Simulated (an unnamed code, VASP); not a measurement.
# One calculation of ZnSn2N2, two programs

```
Zn Sn N
1.0
     4.26839    0.00000    0.00000
     0.00000    4.26839    0.00000
     0.00000    0.00000    6.03517
Zn Sn N
1 2 2
Cartesian
  2.1342 2.1342 3.7345
  2.1342 0.0000 0.2818
  0.0000 2.1342 0.2818
  2.1342 2.1342 5.9490
  0.0000 0.0000 4.8452
```

Alike in both runs: task single point; functional PBE; k mesh 4 × 4 × 4; occupations gaussian, width 0.1 eV; no spin polarisation.

|  | VASP | unnamed code |
| --- | --- | --- |
| version | VASP 6.6.1 | unnamed code |
| potentials or method | VASP PAW PBE potentials, release 64 (Zn, Sn_d, N) | scalar-relativistic, plane waves, PAW |
| plane-wave cutoff (eV) | 520 | 420 |
| valence electrons in the cell | 50 | 50 |

|  | VASP | unnamed code | unnamed code less VASP |
| --- | --- | --- | --- |
| gap on the k mesh at the Fermi level (eV) | none | none | - |
| pressure (GPa) | 2.0 | 2.0 | -0.05 |
| traceless stress, the component that is largest in VASP (GPa) | -11.14 | -11.15 | -0.008 |
| rms of the force components (eV/Å) | 0.978 | 0.983 | +0.0051 |

Atom by atom the forces differ by 0.010 eV/Å (rms over components). A gap of «none» marks a metal or a gap that the smearing closes.

The k mesh is coarse, so the values compare programs but aren't converged.

How long it took:

- unnamed code: 2.8 s of wall time on 1 thread of an Intel Xeon 6975P-C (Granite Rapids), started by `dft run input.yaml --threads 1 --pin off --max-ram 2560MiB --backend cpu --events-out ev --progress --plain --runs-dir out`.

Each time is that of a single run on a shared host, so it is rough. A run may also have computed things that aren't shown. The unnamed code was a development build.
